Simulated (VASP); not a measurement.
# WSe2 (Amm2) in VASP: a series of runs

WSe2 is run at these levels: PBE+D3(BJ); tasks: single point.

Everything below comes from runs of VASP 6.6.1. Logs are shortened: lines on timing, memory, paths and dates and some standing lists are left out, and cuts for length are marked.

## Step 1: The cell of the first run

The structure is orthorhombic, space group Amm2 (No. 38). Conventional cell: a = 6.842 Å, b = 3.809 Å, c = 4.894 Å, α = 90.00°, β = 90.00°, γ = 90.00°. Within 3.2 Å of W (site symmetry mm2) lie 6 Se at 2.32 to 2.65 Å and 4 W at 3.10 Å. Se (site symmetry m) has 3 W at 2.32 to 2.65 Å and 5 Se at 3.10 to 3.29 Å within 3.3 Å.

## Step 2: Single point, PBE+D3(BJ)

The input, INCAR:

```
  ALGO = Normal
  EDIFF = 1E-6
  ENCUT = 520
  GGA = PE
  ISIF = 2
  ISMEAR = 0
  IVDW = 12
  LASPH = T
  LCHARG = F
  LREAL = F
  LWAVE = F
  NBANDS = 20
  NELM = 80
  PREC = Accurate
  SIGMA = 0.05
```

The input, KPOINTS:

```
k-points
0
Gamma
  9 9 4
```

The input, POSCAR:

```
WSe2
1.0
    3.8090334986      0.0000000000      0.0000000000
   -1.9045167493      2.4468143529      0.0000000000
    0.0000000000      0.0000000000      6.8423881836
W Se
1 2
Direct
    0.0000000000      0.0000000000      0.0000000000
    0.3333333333      0.6666666667      0.2405528385
    0.3333333333      0.6666666667      0.7594471615
```

Potentials or basis: VASP PAW PBE potentials, release 64 (W_sv, Se).

Run with:

```
cat potpaw_PBE.64/W_sv/POTCAR potpaw_PBE.64/Se/POTCAR > POTCAR
mpirun -np 1 vasp_std > vasp.out
```

OUTCAR:

```text
EDIFF = 1E-6
   ENCUT = 520
   GGA = PE
   ISIF = 2
   ISMEAR = 0
   IVDW = 12
   LASPH = T
   LREAL = F
   NELM = 80
   PREC = Accurate
 IVDW          = 12

 ion  position               nearest neighbor table
   1  0.000  0.000  0.000-   2 2.32   3 2.32   2 2.65   3 2.65   2 2.65   3 2.65
   2  0.333  0.667  0.241-   1 2.32   1 2.65   1 2.65
   3  0.333  0.667  0.759-   1 2.32   1 2.65   1 2.65

  Warning from LATTYP: Monoclinic adjustment (A1->A3, A2->A1, A3->A2)!
  LATTYP: Found a base centered orthorhombic cell.
 ALAT       =     3.8090334986
 B/A-ratio  =     1.2847428902
 C/A-ratio  =     1.7963581014

  Lattice vectors:

 A1 = (   1.9045167493,  -2.4468143529,   0.0000000000)
 A2 = (   1.9045167493,   2.4468143529,   0.0000000000)
 A3 = (   0.0000000000,   0.0000000000,   6.8423881836)

Analysis of symmetry for initial positions (statically):
=====================================================================
 Subroutine PRICEL returns:
 Original cell was already a primitive cell.

 Routine SETGRP: Setting up the symmetry group for a
 base centered orthorhombic supercell.

 Subroutine GETGRP returns: Found  4 space group operations
 (whereof  4 operations were pure point group operations)
 out of a pool of  8 trial point group operations.

The static configuration has the point symmetry C_2v.

Analysis of symmetry for dynamics (positions and initial velocities):
=====================================================================
 Subroutine PRICEL returns:
 Original cell was already a primitive cell.

 Routine SETGRP: Setting up the symmetry group for a
 base centered orthorhombic supercell.

 Subroutine GETGRP returns: Found  4 space group operations
 (whereof  4 operations were pure point group operations)
 out of a pool of  8 trial point group operations.

The dynamic configuration has the point symmetry C_2v.

 Subroutine INISYM returns: Found  4 space group operations
 (whereof  4 operations are pure point group operations),
 and found     1 'primitive' translations

----------------------------------------------------------------------------------------

                                     Primitive cell

  volume of cell :      63.7710

  direct lattice vectors                    reciprocal lattice vectors
     3.809033499  0.000000000  0.000000000     0.262533790  0.204347338  0.000000000
    -1.904516749  2.446814353  0.000000000     0.000000000  0.408694676  0.000000000
[... 86 lines left out ...]
   NELM   =     80;   NELMIN=  2; NELMDL= -5     # of ELM steps
   EDIFF  = 0.1E-05   stopping-criterion for ELM
   LREAL  =      F    real-space projection
   EDIFFG = 0.1E-04   stopping-criterion for IOM
   NSW    =      0    number of steps for IOM
   IBRION =     -1    ionic relax: 0-MD 1-quasi-New 2-CG
   NFREE  =      0    steps in history (QN), initial steepest desc. (CG)
   ISIF   =      2    stress and relaxation
   ISYM   =      2    0-nonsym 1-usesym 2-fastsym
   POTIM  = 0.5000    time-step for ionic-motion
   TEBEG  =    0.0;   TEEND  =   0.0 temperature during run
   PSTRESS=    0.0 pullay stress
   NELECT =      26.0000    total number of electrons
   NUPDOWN=      -1.0000    fix difference up-down
   EMIN   =  10.00;   EMAX   =-10.00  energy-range for DOS
   EFERMI =   0.00;   METHOD = LEGACY
   ISMEAR =     0;   SIGMA  =   0.05  broadening in eV -4-tet -1-fermi 0-gaus
   EFERMI_NEDOS =   21; number of points for ismear=-14 and -15
   IALGO  =     38    algorithm
   IMIX   =      4    mixing-type and parameters
     AMIX     =   0.40;   BMIX     =  1.00
     AMIX_MAG =   1.60;   BMIX_MAG =  1.00
  volume/ion in A,a.u.               =      21.26       143.45
  Fermi-wavevector in a.u.,A,eV,Ry     =   1.213924  2.293983 20.049696  1.473611
  Thomas-Fermi vector in A             =   2.349360
   LORBIT       =      0    0 simple, 1 ext, 2 COOP (PROOUT), +10 PAW based schemes
   GGA     = PE    functional components
   LHFCALC =     F    Hartree Fock is set to
   AEXX    =    0.0000 exact exchange contribution
   IVDW    =    12    specifies the selected vdW correction
   LEPSILON=     F    determine dielectric tensor
   LRPA    =     F    only Hartree local field effects (RPA)
 non-spin polarized calculation
 Gauss-broadening in eV      SIGMA  =   0.05
  energy-cutoff  :      520.00
  volume of cell :       63.77
 maximum number of plane-waves:      1730
   NGX = 15   NGY = 11   NGZ = 25

 number of electron      25.9999998 magnetization

 Free energy of the ion-electron system (eV)
  ---------------------------------------------------
  ext. energy  EPLUGINS =         0.00000000
  ---------------------------------------------------
  free energy    TOTEN  =       -20.30753601 eV

  energy without entropy =      -20.30753601  energy(sigma->0) =      -20.30753601

 E-fermi :   6.3526     XC(G=0): -10.3144

 val. band max:        6.1320845528   @ k =   0.0000   0.0000   0.5000
 cond. band min:       6.6146983961   @ k =  -0.4444   0.2222   0.0000
 fundamental gap:      0.4826138433
 Fermi energy:         6.3526499038

 k-point     1 :       0.0000    0.0000    0.0000
  band No.  band energies     occupation
      1     -68.2013      2.00000
      2     -32.6179      2.00000
      3     -32.3726      2.00000
      4     -32.2466      2.00000
      5      -9.6030      2.00000
      6      -8.1755      2.00000
[... 541 lines left out ...]
     19      12.1750      0.00000
     20      12.6231      0.00000

 [... further k-points ...]

------------------------ aborting loop because EDIFF is reached ----------------------------------------

 Edisp (eV)   -1.32519

 E8    (eV) :    -0.5908

  FORCE on cell =-STRESS in cart. coord.  units (eV):
  Direction    XX          YY          ZZ          XY          YZ          ZX
  --------------------------------------------------------------------------------------
  -------------------------------------------------------------------------------------
  Total      -2.62865    10.49701     3.30085     0.00000     0.00000     0.00000
  in kB     -66.04192   263.72583    82.93022     0.00000     0.00000     0.00000
  external pressure =       93.54 kB  Pullay stress =        0.00 kB

 VOLUME and BASIS-vectors are now :
 -----------------------------------------------------------------------------
  energy-cutoff  :      520.00
  volume of cell :       63.77
      direct lattice vectors                 reciprocal lattice vectors
     3.809033499  0.000000000  0.000000000     0.262533790  0.204347338  0.000000000
    -1.904516749  2.446814353  0.000000000     0.000000000  0.408694676  0.000000000
     0.000000000  0.000000000  6.842388184     0.000000000  0.000000000  0.146147803

 POSITION                                       TOTAL-FORCE (eV/Angst)
 -----------------------------------------------------------------------------------
      0.00000      0.00000      0.00000         0.000000     -4.089262      0.000000
     -0.00000      1.63121      1.64596         0.000000      2.044631      0.910203
     -0.00000      1.63121      5.19643         0.000000      2.044631     -0.910203
 -----------------------------------------------------------------------------------
    total drift:                                0.000001     -0.000012      0.000000

  FREE ENERGIE OF THE ION-ELECTRON SYSTEM (eV)
  ---------------------------------------------------
  free  energy   TOTEN  =       -21.6327298384 eV

  energy  without entropy=      -21.6327298384  energy(sigma->0) =      -21.63272984
```

stdout:

```text
POSCAR found type information on POSCAR W Se
 POSCAR found :  2 types and       3 ions
 scaLAPACK will be used
 LDA part: xc-table for (Slater+PW92), standard interpolation
 POSCAR, INCAR and KPOINTS ok, starting setup
 FFT: planning ... GRIDC
 FFT: planning ... GRID_SOFT
 FFT: planning ... GRID
 WAVECAR not read
 entering main loop
```

It took 79 s on 1 thread of AMD EPYC 7R13 (Zen 3), shared host; peak memory 0.22 GiB.

What came out:

```
Free energy                : -21.6327 eV
Pressure                   : 9.4 GPa
Largest force              : 4.089 eV/Å
Band gap on the k mesh     : 0.48 eV (least direct gap 0.88 eV)
Dispersion energy per atom : -0.442 eV
```

Forces in eV/Å, atoms in the order of the input:
```
W    0.000 -4.089  0.000
Se   0.000  2.045  0.910
Se   0.000  2.045 -0.910
```

Caveat: the cell differs from its parent crystal (strain +e along x and -e along y +0.1500, strain +e along z and -e/2 along x and y -0.0233); the stress differs along the axes, from -7 to 26 GPa; spin-orbit coupling is left out, which moves the levels of the heavy elements; forces of over 1 eV/Å act on the atoms, so gaps and moduli don't describe the material at rest. A k mesh can miss the band edges.

## Step 3: Single point, PBE+D3(BJ)

Edit INCAR of step 2 so:

```diff
@@ -7,6 +7,6 @@
   IVDW = 12
-  LASPH = T
-  LCHARG = F
-  LREAL = F
-  LWAVE = F
+  LASPH = True
+  LCHARG = False
+  LREAL = False
+  LWAVE = False
   NBANDS = 20
```

KPOINTS is that of step 2.

The input, POSCAR:

```
WSe2
1.0
    2.8253378506      0.0000000000      0.0000000000
   -1.4126689253      3.2987197737      0.0000000000
    0.0000000000      0.0000000000      6.8423881836
W Se
1 2
Direct
    0.0000000000      0.0000000000      0.0000000000
    0.3333333333      0.6666666667      0.2405528385
    0.3333333333      0.6666666667      0.7594471615
```

Potentials or basis: VASP PAW PBE potentials, release 64 (W_sv, Se).

Run with:

```
cat potpaw_PBE.64/W_sv/POTCAR potpaw_PBE.64/Se/POTCAR > POTCAR
mpirun -np 1 vasp_std > vasp.out
```

OUTCAR:

```text
EDIFF = 1E-6
   ENCUT = 520
   GGA = PE
   ISIF = 2
   ISMEAR = 0
   IVDW = 12
   LASPH = True
   LREAL = False
   NELM = 80
   PREC = Accurate
 IVDW          = 12

 ion  position               nearest neighbor table
   1  0.000  0.000  0.000-   2 2.43   3 2.43   2 2.43   3 2.43   2 2.75   3 2.75
   2  0.333  0.667  0.241-   1 2.43   1 2.43   1 2.75
   3  0.333  0.667  0.759-   1 2.43   1 2.43   1 2.75

  LATTYP: Found a base centered orthorhombic cell.
 ALAT       =     2.8253378506
[... 748 lines left out ...]

 Edisp (eV)   -1.32505

 E8    (eV) :    -0.5910

  FORCE on cell =-STRESS in cart. coord.  units (eV):
  Direction    XX          YY          ZZ          XY          YZ          ZX
  --------------------------------------------------------------------------------------
  -------------------------------------------------------------------------------------
  Total      16.49613    -5.19027     2.35025     0.00000     0.00000     0.00000
  in kB     414.44718  -130.39987    59.04746     0.00000     0.00000     0.00000
  external pressure =      114.36 kB  Pullay stress =        0.00 kB

 VOLUME and BASIS-vectors are now :
 -----------------------------------------------------------------------------
  energy-cutoff  :      520.00
  volume of cell :       63.77
      direct lattice vectors                 reciprocal lattice vectors
     2.825337851  0.000000000  0.000000000     0.353939972  0.151573954  0.000000000
    -1.412668925  3.298719774  0.000000000     0.000000000  0.303147908  0.000000000
     0.000000000  0.000000000  6.842388184     0.000000000  0.000000000  0.146147803

 POSITION                                       TOTAL-FORCE (eV/Angst)
 -----------------------------------------------------------------------------------
      0.00000      0.00000      0.00000        -0.000000      1.591253      0.000000
     -0.00000      2.19915      1.64596         0.000000     -0.795627      0.672748
     -0.00000      2.19915      5.19643         0.000000     -0.795627     -0.672748
 -----------------------------------------------------------------------------------
    total drift:                                0.000000     -0.000015     -0.000000

  FREE ENERGIE OF THE ION-ELECTRON SYSTEM (eV)
  ---------------------------------------------------
  free  energy   TOTEN  =       -21.2252955654 eV

  energy  without entropy=      -21.2245364601  energy(sigma->0) =      -21.22491601
```

OSZICAR:

```text
N       E                     dE             d eps       ncg     rms          rms(c)
DAV:   1     0.200181715448E+03    0.20018E+03   -0.12727E+04  3000   0.126E+03
DAV:   2    -0.102339956977E+02   -0.21042E+03   -0.20371E+03  3572   0.330E+02
DAV:   3    -0.206548860545E+02   -0.10421E+02   -0.10266E+02  3748   0.677E+01
DAV:   4    -0.207953888578E+02   -0.14050E+00   -0.14038E+00  3548   0.839E+00
DAV:   5    -0.207969228651E+02   -0.15340E-02   -0.15340E-02  3588   0.969E-01    0.228E+01
DAV:   6    -0.200978077767E+02    0.69912E+00   -0.33185E+00  3316   0.120E+01    0.883E+00
DAV:   7    -0.199773663977E+02    0.12044E+00   -0.15031E+00  3096   0.660E+00    0.471E+00
DAV:   8    -0.198996612582E+02    0.77705E-01   -0.35627E-01  3388   0.372E+00    0.838E-01
DAV:   9    -0.199001704796E+02   -0.50922E-03   -0.17945E-02  3528   0.888E-01    0.441E-01
DAV:  10    -0.199000933028E+02    0.77177E-04   -0.28446E-03  3348   0.374E-01    0.950E-02
DAV:  11    -0.199001714480E+02   -0.78145E-04   -0.26813E-04  3400   0.131E-01    0.747E-02
DAV:  12    -0.199002312012E+02   -0.59753E-04   -0.85296E-05  3304   0.603E-02    0.895E-03
DAV:  13    -0.199002426426E+02   -0.11441E-04   -0.10854E-05  3496   0.207E-02    0.454E-03
DAV:  14    -0.199002438678E+02   -0.12252E-05   -0.21913E-06  3080   0.853E-03    0.298E-03
DAV:  15    -0.199002440183E+02   -0.15053E-06   -0.17118E-07  2364   0.267E-03
   1 F= -.21225296E+02 E0= -.21224916E+02  d E =-.759105E-03
```

stdout:

```text
POSCAR found type information on POSCAR W Se
 POSCAR found :  2 types and       3 ions
 scaLAPACK will be used
 LDA part: xc-table for (Slater+PW92), standard interpolation
 POSCAR, INCAR and KPOINTS ok, starting setup
 FFT: planning ... GRIDC
 FFT: planning ... GRID_SOFT
 FFT: planning ... GRID
 WAVECAR not read
 entering main loop
```

Wall time 77 s (1 thread of AMD EPYC 7R13 (Zen 3), shared host); peak memory 0.22 GiB.

What came out:

```
Free energy                : -21.2253 eV
Pressure                   : 11.4 GPa
Largest force              : 1.591 eV/Å
Band gap on the k mesh     : zero (bands 13 and 14 overlap by 0.05 eV)
Dispersion energy per atom : -0.442 eV
```

Forces in eV/Å, atoms in the order of the input:
```
W    0.000  1.591  0.000
Se   0.000 -0.796  0.673
Se   0.000 -0.796 -0.673
```

Stress tensor (GPa, compression positive):
```
 41.44   0.00   0.00
  0.00 -13.04   0.00
  0.00   0.00   5.90
```

Caveat: the cell differs from its parent crystal (strain +e along x and -e along y -0.1500, strain +e along z and -e/2 along x and y -0.0233); the stress differs along the axes, from -13 to 41 GPa; spin-orbit coupling is left out, which moves the levels of the heavy elements; forces of over 1 eV/Å act on the atoms, so gaps and moduli don't describe the material at rest.

## Step 4: Single point, PBE+D3(BJ)

The input, INCAR:

```
ALGO = Normal
EDIFF = 1E-6
ENCUT = 520
GGA = PE
ISIF = 2
ISMEAR = 0
IVDW = 12
LASPH = T
LCHARG = T
LELF = T
LREAL = F
LVHAR = T
LWAVE = F
NBANDS = 20
NELM = 100
PREC = Accurate
SIGMA = 0.05
```

KPOINTS is that of step 3.

The input, POSCAR:

```
WSe2
1.0
    2.8637019808      0.0000000000      0.0000000000
   -1.4318509904      3.3319440851      0.0000000000
    0.0000000000      0.0000000000      6.6784566964
W Se
1 2
Direct
    0.0000000000      0.0000000000      0.0000000000
    0.3333333333      0.6666666667      0.2405528385
    0.3333333333      0.6666666667      0.7594471615
```

Run with:

```
cat potpaw_PBE.64/W_sv/POTCAR potpaw_PBE.64/Se/POTCAR > POTCAR
mpirun -np 1 vasp_std > vasp.out
```

It took 69 s on 1 thread of AMD EPYC 7R13 (Zen 3), shared host; peak memory 0.22 GiB.

It converged, with:

| Quantity | Value |
| --- | --- |
| Free energy | -21.3128 eV |
| Pressure | 11.5 GPa |
| Largest force | 1.755 eV/Å |
| Band gap on the k mesh | 0.34 eV (least direct gap 0.96 eV) |
| Dispersion energy per atom | -0.442 eV |

Forces in eV/Å, atoms in the order of the input:
```
W    0.000  1.755  0.000
Se   0.000 -0.877  1.021
Se   0.000 -0.877 -1.021
```

Stress tensor (GPa, compression positive):
```
 37.57   0.00   0.00
  0.00 -12.71   0.00
  0.00   0.00   9.73
```

Levels at points of the mesh, in eV from the valence-band top:
```
           k point  band 10  band 11  band 12  band 13  band 14  band 15  band 16  band 17
(0.00, 0.00, 0.00)    -1.90    -1.67    -1.25    -0.87     0.95     1.02     2.89     4.08
(0.00, 0.00, 0.50)    -2.89    -1.23    -1.06    -0.90     0.68     1.36     3.78     3.94
```

Caveat: the cell differs from its parent crystal (strain +e along x and -e along y -0.1500, strain +e along z and -e/2 along x and y -0.0467); the stress differs along the axes, from -13 to 38 GPa; spin-orbit coupling is left out, which moves the levels of the heavy elements; forces of over 1 eV/Å act on the atoms, so gaps and moduli don't describe the material at rest. A k mesh can miss the band edges.

## Step 5: Single point, PBE+D3(BJ)

The input, INCAR:

```
PREC = Accurate
ENCUT = 520
EDIFF = 1E-7
ISMEAR = 0
SIGMA = 0.05
LREAL = F
LASPH = T
NELM = 100
ALGO = Normal
ISIF = 2
LWAVE = F
LCHARG = F
GGA = PE
IVDW = 12
NBANDS = 20
```

The input, KPOINTS:

```
Automatic mesh
0
Gamma
  9 9 4
```

The input, POSCAR:

```
WSe2
1.0
    3.7708333176      0.0000000000      0.0000000000
   -1.8854166588      2.4137320257      0.0000000000
    0.0000000000      0.0000000000      7.0056191088
W Se
1 2
Direct
    0.0000000000      0.0000000000      0.0000000000
    0.3333333333      0.6666666667      0.2405528385
    0.3333333333      0.6666666667      0.7594471615
```

Run with:

```
cat potpaw_PBE.64/W_sv/POTCAR potpaw_PBE.64/Se/POTCAR > POTCAR
mpirun -np 1 vasp_std > vasp.out
```

It took 79 s on 1 thread of AMD EPYC 7R13 (Zen 3), shared host; peak memory 0.22 GiB.

The run converged. Its results:

```
Free energy                : -21.5669 eV
Pressure                   : 9.1 GPa
Largest force              : 3.774 eV/Å
Band gap on the k mesh     : 0.52 eV (least direct gap 0.79 eV)
Dispersion energy per atom : -0.442 eV
```

Forces on the atoms (eV/Å):
```
W    0.000 -3.774  0.000
Se   0.000  1.887  0.516
Se   0.000  1.887 -0.516
```

Stress tensor (GPa, compression positive):
```
-5.34  0.00  0.00
 0.00 28.43  0.00
 0.00  0.00  4.24
```

Levels at points of the mesh, in eV from the valence-band top:
| k point | band 11 | band 12 | band 13 | band 14 | band 15 | band 16 |
| --- | --- | --- | --- | --- | --- | --- |
| (0.00, 0.00, 0.00) | -1.67 | -1.10 | -0.40 | 1.44 | 1.71 | 3.07 |
| (0.00, 0.00, 0.50) | -1.71 | -1.40 | 0.00 | 1.35 | 1.85 | 3.10 |

Caveat: the cell differs from its parent crystal (strain +e along x and -e along y +0.1500, strain +e along z and -e/2 along x and y +0.0000); the stress differs along the axes, from -5 to 28 GPa; spin-orbit coupling is left out, which moves the levels of the heavy elements; forces of over 1 eV/Å act on the atoms, so gaps and moduli don't describe the material at rest.

## Step 6: Overview

| cell | gap on the mesh (eV) | pressure (GPa) | largest force (eV/Å) |
| --- | --- | --- | --- |
| a = 3.809, b = 3.101, c = 6.842 Å, angles 90.0, 90.0, 127.9°, 3 atoms | 0.48 | 9.4 | 4.09 |
| a = 2.825, b = 3.588, c = 6.842 Å, angles 90.0, 90.0, 113.2°, 3 atoms | none | 11.4 | 1.59 |
| a = 2.864, b = 3.627, c = 6.678 Å, angles 90.0, 90.0, 113.3°, 3 atoms | 0.34 | 11.5 | 1.75 |
| a = 3.771, b = 3.063, c = 7.006 Å, angles 90.0, 90.0, 128.0°, 3 atoms | 0.52 | 9.1 | 3.77 |

Alike in all rows: task single point; level PBE+D3(BJ); potentials or basis VASP PAW PBE potentials, release 64 (W_sv, Se); no spin polarisation; k mesh 9 × 9 × 4; cutoff (eV) 520; smearing gaussian 0.05 eV.

Caveats: spin-orbit coupling is left out, which moves the levels of the heavy elements; forces of over 1 eV/Å act on the atoms, so gaps and moduli don't describe the material at rest; the stress differs along the axes, from -7 to 26 GPa (at least some runs); the stress differs along the axes, from -13 to 41 GPa (at least some runs); the stress differs along the axes, from -13 to 38 GPa (at least some runs); the stress differs along the axes, from -5 to 28 GPa (at least some runs).

Absolute energies hang on the potentials; compare differences alone.

The gap in the log of VASP goes by the Fermi energy; the results here count the filled bands.